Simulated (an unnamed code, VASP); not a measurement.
# CsCl: VASP beside the unnamed code

The input INCAR:

```
SYSTEM = CsCl
  PREC = Accurate
  ENCUT = 500
  EDIFF = 1E-6
  ISMEAR = 0
  SIGMA = 0.05
  LREAL = .FALSE.
  LASPH = .TRUE.
  NELM = 120
  ALGO = Normal
  ISIF = 2
  LWAVE = .FALSE.
  LCHARG = .TRUE.
  GGA = PE
  LELF = .TRUE.
  LVHAR = .TRUE.
  NBANDS = 15
  GGA_COMPAT = .FALSE.
```

KPOINTS

```
Automatic mesh
0
G
  6 6 6
  0 0 0
```

POSCAR

```
CsCl
1.0
    4.1230000000      0.0000000000      0.0000000000
    0.0000000000      4.1230000000      0.0000000000
    0.0000000000      0.0000000000      4.3291500000
Cs Cl
1 1
Direct
    0.0000000000      0.0000000000      0.0000000000
    0.5000000000      0.5000000000      0.5000000000
```

Input for the unnamed code:

```yaml
crystal:
  lattice:
    - [4.123, 0.0, 0.0]
    - [0.0, 4.123, 0.0]
    - [0.0, 0.0, 4.32915]
  atoms:
    - { symbol: Cs, position: [0.0, 0.0, 0.0] }
    - { symbol: Cl, position: [0.5, 0.5, 0.5] }
basis:
  ecutwfc: 420
kpoints:
  mp_grid: { grid: [6, 6, 6] }
hamiltonian:
  xc: pbe
scf:
  occupations: { method: gaussian, width: 0.05 }
output:
  forces: true
  stress: true
  eigenvalues: true
```

Change from the starting cell: strain +0.000 along x and y, +0.050 along z, atoms carried along.

Alike in both runs: task single point; functional PBE; k mesh 6 × 6 × 6; occupations gaussian, width 0.05 eV; no spin polarisation.

|  | VASP | unnamed code |
| --- | --- | --- |
| version | VASP 6.6.1 | unnamed code |
| potentials or method | VASP PAW PBE potentials, release 64 (Cs_sv, Cl), cutoff 500 eV | scalar-relativistic, plane waves, PAW |
| valence electrons in the cell | 16 | 16 |

VASP gave:

```
gap on the k mesh at the Fermi level (eV)                     : 4.95
least direct gap on the mesh (eV)                             : 4.95
pressure (GPa)                                                : 0.2
traceless stress, the component that is largest in VASP (GPa) : -0.89
```

Which values does the unnamed code return?

gap on the k mesh at the Fermi level (eV): 4.96; least direct gap on the mesh (eV): 4.96; pressure (GPa): 0.2; traceless stress, the component that is largest in VASP (GPa): -0.88.

Neither program's run includes spin-orbit coupling.

Run times:

|  | VASP | unnamed code |
| --- | --- | --- |
| wall time | not given | 2.5 s |
| run on | 1 core | 1 thread |
| processor | Intel Xeon 8259CL | Arm Neoverse V1 |
| launch command | `mpirun -np 1 vasp_std > vasp.out` | `dft run input.yaml --threads 1 --pin off --max-ram 2560MiB --backend cpu --events-out ev --progress --plain --runs-dir out` |

Each time is that of a single run on a shared host, so it is rough. A run may also have computed things that aren't shown. The unnamed code was a development build. These times show the scale of the cost.
